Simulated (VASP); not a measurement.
Set up this calculation in VASP 6.6.1, as the native input.

| Quantity | Value |
| --- | --- |
| Task | relaxation of the atoms |
| Functional | PBE |
| Dispersion | D3(BJ) |
| Potentials or basis | VASP PAW PBE potentials, release 64 (Ag, Cl) |
| Cutoff | 520 eV |
| k mesh | 2 × 2 × 1 |
| Occupations | gaussian, width 0.05 eV |
| Spin | no spin polarisation |
| Dipole correction | yes |
| Atoms held fixed (from 0) | [0, 1, 2, 3, 12, 13, 14, 15] |
| Further INCAR settings | LREAL = Auto; ALGO = Normal; EDIFF = 1e-07; IBRION = 2; EDIFFG = -0.03; NSW = 90 |

The structure of AgCl lies in POSCAR:

```
AgCl
1.0
    7.7932493107      0.0000000000      0.0000000000
    0.0000000000      7.7932493107      0.0000000000
    0.0000000000      0.0000000000     21.5106594351
Ag Cl
12 12
Selective dynamics
Direct
    0.5000000000      0.5000000000      0.3719086355  F F F
    0.5000000000      0.0000000000      0.3719086355  F F F
    0.0000000000      0.5000000000      0.3719086355  F F F
    0.0000000000      0.0000000000      0.3719086355  F F F
    0.7500000000      0.7500000000      0.5000000000  T T T
    0.7500000000      0.2500000000      0.5000000000  T T T
    0.2500000000      0.7500000000      0.5000000000  T T T
    0.2500000000      0.2500000000      0.5000000000  T T T
    0.0000000000      0.0000000000      0.6280913645  T T T
    0.0000000000      0.5000000000      0.6280913645  T T T
    0.5000000000      0.0000000000      0.6280913645  T T T
    0.5000000000      0.5000000000      0.6280913645  T T T
    0.2500000000      0.2500000000      0.3719086355  F F F
    0.2500000000      0.7500000000      0.3719086355  F F F
    0.7500000000      0.2500000000      0.3719086355  F F F
    0.7500000000      0.7500000000      0.3719086355  F F F
    0.5000000000      0.5000000000      0.5000000000  T T T
    0.5000000000      0.0000000000      0.5000000000  T T T
    0.0000000000      0.5000000000      0.5000000000  T T T
    0.0000000000      0.0000000000      0.5000000000  T T T
    0.7500000000      0.7500000000      0.6280913645  T T T
    0.7500000000      0.2500000000      0.6280913645  T T T
    0.2500000000      0.7500000000      0.6280913645  T T T
    0.2500000000      0.2500000000      0.6280913645  T T T
```

The input as run:

INCAR

```
  PREC = Accurate
  ENCUT = 520
  EDIFF = 1E-7
  ISMEAR = 0
  SIGMA = 0.05
  LREAL = Auto
  LASPH = T
  NELM = 60
  ALGO = Normal
  ISIF = 2
  LWAVE = F
  LCHARG = F
  LDIPOL = T
  IDIPOL = 3
  DIPOL = 0.5 0.5 0.500
  GGA = PE
  IVDW = 12
  IBRION = 2
  NSW = 90
  EDIFFG = -0.03
  LUSENCCL = F
```

KPOINTS

```
Automatic mesh
0
Gamma
  2 2 1
```

Potentials or basis: VASP PAW PBE potentials, release 64 (Ag, Cl).

The run is started by

```sh
$ cat potpaw_PBE.64/Ag/POTCAR potpaw_PBE.64/Cl/POTCAR > POTCAR
$ mpirun -np 1 vasp_std > vasp.out
```

Results of the run:

| Quantity | Value |
| --- | --- |
| Energy gained by relaxing | 2.4 meV/atom |
| Ionic steps | 9 |
| Band gap on the k mesh | 1.10 eV |
| Dispersion energy per atom | -0.253 eV |

It took 17 min on 1 × NVIDIA H100 80GB with 1 thread of AMD EPYC 7R13 Processor (Zen 3), on a shared host, peak memory 2 GiB.
